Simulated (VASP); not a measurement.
Cu, 3 atoms in the cell. The structure is hexagonal, space group P6/mmm (No. 191). Conventional cell: a = 4.162 Å, b = 4.162 Å, c = 2.500 Å, α = 90.00°, β = 90.00°, γ = 120.00°. Within 3.3 Å of Cu (site symmetry 6/mmm) lie 14 Cu at 2.50 to 2.71 Å. Cu (site symmetry -6m2) has 11 Cu at 2.40 to 2.71 Å within 3.2 Å. This isn't the form of Cu at room conditions, which is fcc.

| Quantity | Value |
| --- | --- |
| Program | VASP 6.6.1 |
| Task | single point |
| Functional | revPBE |
| Potentials or basis | VASP PAW PBE potentials, release 64 (Cu) |
| Cutoff | 520 eV |
| k mesh | 12 × 12 × 16 |
| Occupations | fermi-dirac, width 0.1 eV |
| Spin | no spin polarisation |
| Dipole correction | no |
| Further INCAR settings | ALGO = Normal; EDIFF = 1e-06; NBANDS = 24 |

Potentials or basis: VASP PAW PBE potentials, release 64 (Cu).

Run with:

```sh
$ cat potpaw_PBE.64/Cu/POTCAR > POTCAR
$ mpirun -np 1 vasp_std > vasp.out
```

Hardware: 1 thread of AMD EPYC 9R14 (Zen 4), with other jobs on the host.

**Question.** How long does it take, and how much memory?

**Answer.** Run time: 80 s on 1 thread of AMD EPYC 9R14 (Zen 4), on a shared host, peak memory 0.2 GiB. Counts: scf iterations 13, k points 171.
